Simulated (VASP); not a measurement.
Wanted: the native input for a VASP 6.6.1 run.

```yaml
Task: single point
Functional: PBE
Potentials_or_basis: VASP PAW PBE potentials, release 64 (Ti_sv, N)
Cutoff: 520 eV
k_mesh: 15 × 15 × 1
Occupations: methfessel-paxton, width 0.1 eV
Spin: no spin polarisation
Dipole_correction: yes
Further_INCAR_settings: ALGO = Normal; EDIFF = 1e-06; NBANDS = 40; NELMDL = -8
```

The structure of Ti4N3 lies in POSCAR:

```
Ti4N3
1.0
    3.0028735933      0.0000000291      0.0000000000
   -1.5014368219      2.6005648016      0.0000000000
    0.0000000000      0.0000000000     28.7269675229
Ti N
4 3
Direct
    0.0000000000      0.0000000000      0.2088629785
    0.6666666667      0.3333333333      0.2901238659
    0.3333333333      0.6666666667      0.3772921516
    0.0000000000      0.0000000000      0.4581578953
    0.3333333333      0.6666666667      0.2474983539
    0.0000000000      0.0000000000      0.3337989533
    0.6666666667      0.3333333333      0.4203904842
```

The input as run:

INCAR

```
  PREC = Accurate
  ENCUT = 520
  EDIFF = 1E-6
  ISMEAR = 1
  SIGMA = 0.1
  LREAL = False
  LASPH = True
  NELM = 120
  ALGO = Normal
  ISIF = 2
  LWAVE = False
  LCHARG = True
  LDIPOL = True
  IDIPOL = 3
  DIPOL = 0.5 0.5 0.334
  GGA = PE
  LELF = True
  LVHAR = True
  LVACPOTAV = True
  NBANDS = 40
  GGA_COMPAT = False
  NELMDL = -8
```

KPOINTS

```
Automatic mesh
0
Gamma
  15 15 1
```

Potentials or basis: VASP PAW PBE potentials, release 64 (Ti_sv, N).

Run with:

```console
$ cat potpaw_PBE.64/Ti_sv/POTCAR potpaw_PBE.64/N/POTCAR > POTCAR
$ mpirun -np 1 vasp_std > vasp.out
```

It gave:

```json
{
  "Largest force": "0.259 eV/Å",
  "Band gap on the k mesh": "zero (an odd number of electrons rules out a gap without spin polarisation)"
}
```

Caveat: an odd number of electrons without spin polarisation forces a metal; a magnetic or distorted state may lie lower.

It took 24 min on 1 thread of Intel Xeon 8259CL (shared host), peak memory 0.43 GiB.
